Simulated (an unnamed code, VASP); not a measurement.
Two plane-wave programs on HfBe2Si2

File INCAR:

```
ALGO = Fast ; EDIFF = 1E-7
ENCUT = 520 ; GGA = PE
ISIF = 2 ; ISMEAR = 0
LASPH = T ; LCHARG = F
LREAL = F ; LWAVE = F
NBANDS = 19 ; NELM = 80
PREC = Accurate ; SIGMA = 0.1
```

The input KPOINTS:

```
k-points
0
Gamma
  6 6 4
```

Contents of POSCAR:

```
HfBe2Si2
1.0
    3.7601821450      0.0000000000      0.0000000000
   -1.8482866069      3.2880858420      0.0000000000
   -0.4167171984     -0.6434199033      5.6885889944
Hf Be Si
1 2 2
Direct
    0.0000000000      0.0000000000      0.0000000000
    0.5873226261      0.2447965847      0.6933954818
    0.4126773739      0.7552034153      0.3066045182
    0.7473210756      0.4119331520      0.3064623006
    0.2526789244      0.5880668480      0.6935376994
```

Input for the unnamed code:

```yaml
crystal:
  lattice:
    - [3.760182145, 0.0, 0.0]
    - [-1.8482866069, 3.288085842, 0.0]
    - [-0.4167171984, -0.6434199033, 5.6885889944]
  atoms:
    - { symbol: Hf, position: [0.0, 0.0, 0.0] }
    - { symbol: Be, position: [0.5873226261, 0.2447965847, 0.6933954818] }
    - { symbol: Be, position: [0.4126773739, 0.7552034153, 0.3066045182] }
    - { symbol: Si, position: [0.7473210756, 0.411933152, 0.3064623006] }
    - { symbol: Si, position: [0.2526789244, 0.588066848, 0.6935376994] }
basis:
  ecutwfc: 420
kpoints:
  mp_grid: { grid: [6, 6, 4] }
hamiltonian:
  xc: pbe
scf:
  occupations: { method: gaussian, width: 0.1 }
  lower_state_search: "off"
output:
  forces: true
  stress: true
  eigenvalues: true
```

Change from the starting cell: the structure that the rattled cell fell into.

Alike in both runs: task single point; functional PBE; k mesh 6 × 6 × 4; occupations gaussian, width 0.1 eV; no spin polarisation.

|  | VASP | unnamed code |
| --- | --- | --- |
| version | VASP 6.6.1 | unnamed code |
| potentials or method | VASP PAW PBE potentials, release 64 (Hf_pv, Be, Si), cutoff 520 eV | scalar-relativistic, plane waves, PAW |
| valence electrons in the cell | 22 | 38 |

```tsv
	VASP	unnamed code	unnamed code less VASP
gap on the k mesh at the Fermi level (eV)	none	none	-
pressure (GPa)	0.4	0.5	+0.09
traceless stress, the component that is largest in VASP (GPa)	-1.10	-1.08	+0.017
rms of the force components (eV/Å)	0.069	0.069	+0.0001
```

Atom by atom the forces differ by 0.002 eV/Å (rms over components). A gap of «none» marks a metal or a gap that the smearing closes. VASP's potentials hold 22 valence electrons a cell and the unnamed code's 38, so a difference there can come from the potentials and not from the codes.

Spin-orbit coupling is off throughout.

Run times:

|  | unnamed code | VASP |
| --- | --- | --- |
| wall time | 6.9 s | not given |
| run on | 1 thread | 1 core |
| processor | Arm Neoverse V1 | Intel Xeon Platinum 8559C (Emerald Rapids) |
| launch command | `dft run input.yaml --threads 1 --pin off --max-ram 2560MiB --backend cpu --events-out ev --progress --plain --runs-dir out` | `mpirun -np 1 vasp_std > vasp.out` |

Each run was timed once on a shared host, so it is rough. A run may also have computed things that aren't shown. The unnamed code was a development build.
